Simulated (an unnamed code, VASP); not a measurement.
**One calculation of PbO, two programs**

File INCAR:

```
PREC     = Accurate       # precision mode
ENCUT    = 600            # plane-wave cutoff, eV
EDIFF    = 1E-7           # SCF threshold, eV
ISMEAR   = 0              # smearing method
SIGMA    = 0.1            # smearing width, eV
LREAL    = False          # projectors in reciprocal space
LASPH    = True           # aspherical terms in the spheres
NELM     = 120            # most SCF steps
ALGO     = Normal         # electronic algorithm
ISIF     = 3              # what is computed and relaxed
LWAVE    = False          # write WAVECAR
LCHARG   = False          # write CHGCAR
GGA      = PS             # functional
IBRION   = 2              # ionic algorithm
NSW      = 80             # ionic steps
EDIFFG   = -0.01          # ionic threshold
GGA_COMPAT= False        
NELMIN   = 4
```

Contents of KPOINTS:

```
regular mesh
0
Gamma
  12 12 6
```

The input POSCAR:

```
PbO
1.0
    3.4596124396     -0.0165203519     -0.0055723034
    0.0304254841      3.4595170117     -0.0055641239
    0.0115696613      0.0114074630      6.5563113060
Pb O
2 2
Direct
    0.5000000000      0.0000000000      0.5000000000
    0.0000000000      0.5000000000      0.0000000000
    0.0000830202      0.9999158071      0.2500003592
    0.9999169798      0.0000841929      0.7499996408
```

Input for the unnamed code:

```yaml
crystal:
  lattice:
    - [3.4596124396, -0.0165203519, -0.0055723034]
    - [0.0304254841, 3.4595170117, -0.0055641239]
    - [0.0115696613, 0.011407463, 6.556311306]
  atoms:
    - { symbol: Pb, position: [0.5, 0.0, 0.5] }
    - { symbol: Pb, position: [0.0, 0.5, 0.0] }
    - { symbol: O, position: [8.30202e-05, 0.9999158071, 0.2500003592] }
    - { symbol: O, position: [0.9999169798, 8.41929e-05, 0.7499996408] }
basis:
  ecutwfc: 420
kpoints:
  mp_grid: { grid: [12, 12, 6] }
hamiltonian:
  xc: pbesol
scf:
  occupations: { method: gaussian, width: 0.1 }
output:
  forces: true
  stress: true
  eigenvalues: true
relax:
  adjacent_minimum: "off"
  f_tol: 0.01
  max_steps: 60
  cell: { stress_tol: 0.1 }
```

Alike in both runs: task relaxation of cell and atoms; functional PBEsol; k mesh 12 × 12 × 6; occupations gaussian, width 0.1 eV; no spin polarisation.

```csv
,VASP,unnamed code
version,VASP 6.6.1,unnamed code
potentials or method,"VASP PAW PBE potentials, release 64 (Pb_d, O)","scalar-relativistic, plane waves, PAW"
plane-wave cutoff (eV),600,420
valence electrons in the cell,40,40
```

|  | VASP | unnamed code | unnamed code less VASP |
| --- | --- | --- | --- |
| gap on the k mesh at the Fermi level, each at its own relaxed structure (eV) | none | none | - |
| relaxed volume (Å³/atom) | 19.70 | 19.72 | +0.012 |
| relaxed length of the cell vector where the two differ most in proportion (Å) | 6.563 | 6.553 | -0.0098 |

VASP's potentials were made for PBE, not for PBEsol. A gap of «none» marks a metal or a gap that the smearing closes. The unnamed code's warnings: structure snapped to symmetry.

Spin-orbit coupling is off throughout.

Cost of the runs:

|  | unnamed code | VASP |
| --- | --- | --- |
| wall time | 64 s | not given |
| run on | 1 thread | 1 core |
| processor | Intel Xeon Platinum 8488C (Sapphire Rapids) | virtual AMD Turin |
| launch command | `dft run input.yaml --threads 1 --pin off --max-ram 2560MiB --backend cpu --events-out ev --progress --plain --runs-dir out` | `mpirun -np 1 vasp_std > vasp.out` |

Each time is that of a single run on a host shared with other jobs, which can slow it. The unnamed code's time covers its whole relaxation, of 4 steps. The unnamed code was a development build. These times show the scale of the cost.
